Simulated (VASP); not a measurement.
Set up this calculation in VASP 6.6.1, as the native input.

```yaml
Task: single point
Functional: LDA
Potentials_or_basis: VASP PAW LDA potentials, release 64 (Ba_sv, Ti_sv, O)
Cutoff: 520 eV
k_mesh: 7 × 7 × 7
Occupations: fermi-dirac, width 0.05 eV
Spin: no spin polarisation
Hubbard_terms: Ti d U = 3.0 eV
Dipole_correction: no
k_mesh_for_the_DOS: 11 × 11 × 11
Occupations_for_the_DOS: tetrahedron
Further_INCAR_settings: ALGO = Normal; EDIFF = 1e-06; NBANDS = 28
```

The system is BaTiO3.

```xyz
5
Lattice="3.9855 0.0000 0.0000 0.0000 2.8369 2.8451 0.0000 -2.8369 2.8451" Properties=species:S:1:pos:R:3 pbc="T T T"
Ba    0.0000    0.0000    0.0000
Ti    1.9928    0.0000    2.9157
O     1.9928    1.3804    4.2594
O     1.9928   -1.3804    4.2594
O     0.0000    0.0000    2.7735
```

One way to write it, as run:

POSCAR

```
BaTiO3
1.0
    3.9855000000      0.0000000000      0.0000000000
    0.0000000000      2.8369000000      2.8451500000
    0.0000000000     -2.8369000000      2.8451500000
Ba Ti O
1 1 3
Direct
    0.0000000000      0.0000000000      0.0000000000
    0.5000000000      0.5124000000      0.5124000000
    0.5000000000      0.9918400000      0.5052400000
    0.5000000000      0.5052400000      0.9918400000
    0.0000000000      0.4874000000      0.4874000000
```

INCAR.step1

```
SYSTEM = BaTiO3
  PREC = Accurate
  ENCUT = 520
  EDIFF = 1E-6
  ISMEAR = -1
  SIGMA = 0.05
  LREAL = .False.
  LASPH = .True.
  NELM = 200
  ALGO = Normal
  ISIF = 2
  LWAVE = .False.
  LCHARG = .True.
  LMAXMIX = 4
  LDAU = .True.
  LDAUTYPE = 2
  LDAUL = -1 2 -1
  LDAUU = 0 3 0
  LDAUJ = 0 0 0
  LDAUPRINT = 1
  NBANDS = 28
  GGA_COMPAT = .False.
  NEDOS = 2001
  LORBIT = 11
```

KPOINTS.step1

```
regular mesh
0
Gamma
  7 7 7
  0 0 0
```

INCAR.step2

```
SYSTEM = BaTiO3
  PREC = Accurate
  ENCUT = 520
  EDIFF = 1E-6
  ISMEAR = -5
  SIGMA = 0.05
  LREAL = .False.
  LASPH = .True.
  NELM = 200
  ALGO = Normal
  ISIF = 2
  LWAVE = .False.
  LCHARG = .False.
  LMAXMIX = 4
  LDAU = .True.
  LDAUTYPE = 2
  LDAUL = -1 2 -1
  LDAUU = 0 3 0
  LDAUJ = 0 0 0
  LDAUPRINT = 1
  LORBIT = 11
  NBANDS = 28
  NEDOS = 1001
  ICHARG = 11
  GGA_COMPAT = .False.
```

KPOINTS.step2

```
regular mesh
0
Gamma
  11 11 11
  0 0 0
```

Potentials or basis: VASP PAW LDA potentials, release 64 (Ba_sv, Ti_sv, O).

Launch:

```sh
$ cat potpaw_LDA.64/Ba_sv/POTCAR potpaw_LDA.64/Ti_sv/POTCAR potpaw_LDA.64/O/POTCAR > POTCAR
$ cp INCAR.step1 INCAR
$ cp KPOINTS.step1 KPOINTS
$ mpirun -np 1 vasp_std > vasp.out
$ cp INCAR.step2 INCAR
$ cp KPOINTS.step2 KPOINTS
$ mpirun -np 1 vasp_std > vasp.out
```

It gave:

* Valence electrons inside the program's atomic spheres: Ba 7.98; Ti 10.14; O 5.01

Run time: 6.2 min on 1 thread of AMD EPYC 9755 128-Core Processor, with other jobs on the host, peak memory 0.41 GiB.
